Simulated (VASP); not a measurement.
Input of a VASP 6.6.1 run:

File POSCAR:

```
Ti3Al5
1.0
    3.7355669210      0.0000000000      0.0000000000
    0.0000000000      3.7355669210      0.0000000000
    0.0000000000      0.0000000000      7.9780712188
Ti Al
3 5
Direct
    0.0000000000      0.0000000000      0.5000000000
    0.5000000000      0.5000000000      0.0000000000
    0.5000000000      0.5000000000      0.5000000000
    0.0000000000      0.5000000000      0.2494874054
    0.0000000000      0.5000000000      0.7505125946
    0.5000000000      0.0000000000      0.2494874054
    0.5000000000      0.0000000000      0.7505125946
    0.0000000000      0.0000000000      0.0000000000
```

The input INCAR.step1:

```
SYSTEM = Ti3Al5
ALGO = Normal
EDIFF = 1E-4
ENCUT = 520
GGA = PE
ISMEAR = 0
LASPH = .True.
LCHARG = .False.
LREAL = .False.
LWAVE = .True.
NBANDS = 36
NELM = 80
PREC = Accurate
SIGMA = 0.1
```

INCAR.step2

```
SYSTEM = Ti3Al5
ALGO = Normal
EDIFF = 1E-6
ENCUT = 520
ISIF = 2
ISMEAR = 0
ISTART = 1
LASPH = .True.
LCHARG = .True.
LELF = .True.
LMIXTAU = .True.
LREAL = .False.
LVHAR = .True.
LWAVE = .False.
METAGGA = R2SCAN
NBANDS = 36
NELM = 80
PREC = Accurate
SIGMA = 0.1
```

The input KPOINTS:

```
k-points
0
Gamma
  10 10 4
  0 0 0
```

Potentials or basis: VASP PAW PBE potentials, release 64 (Ti_sv, Al).

Launch:

```bash
$ cat potpaw_PBE.64/Ti_sv/POTCAR potpaw_PBE.64/Al/POTCAR > POTCAR
$ cp INCAR.step1 INCAR
$ mpirun -np 1 vasp_std > vasp.out
$ cp INCAR.step2 INCAR
$ mpirun -np 1 vasp_std > vasp.out
```

Q: Predict the largest force.

A: 0.016 eV/Å.

Q: Estimate the pressure.

A: 19.3 GPa.

Q: Estimate the band gap on the k mesh.

A: Zero (an odd number of electrons rules out a gap without spin polarisation).

Forces on the atoms (eV/Å):
```
Ti   0.000  0.000  0.000
Ti   0.000  0.000  0.000
Ti   0.000  0.000  0.000
Al   0.000  0.000 -0.016
Al   0.000  0.000  0.016
Al   0.000  0.000 -0.016
Al   0.000  0.000  0.016
Al   0.000  0.000  0.000
```

Caveat: the cell stands under pressure; the PAW data sets were made with another functional, which shifts forces and pressure a little.

Run time: the r2SCAN single point behind this (8 atoms in its input) needed 24 min of wall time on one MPI rank of Intel Xeon 8259CL. The host was shared with other jobs, which can slow a run.
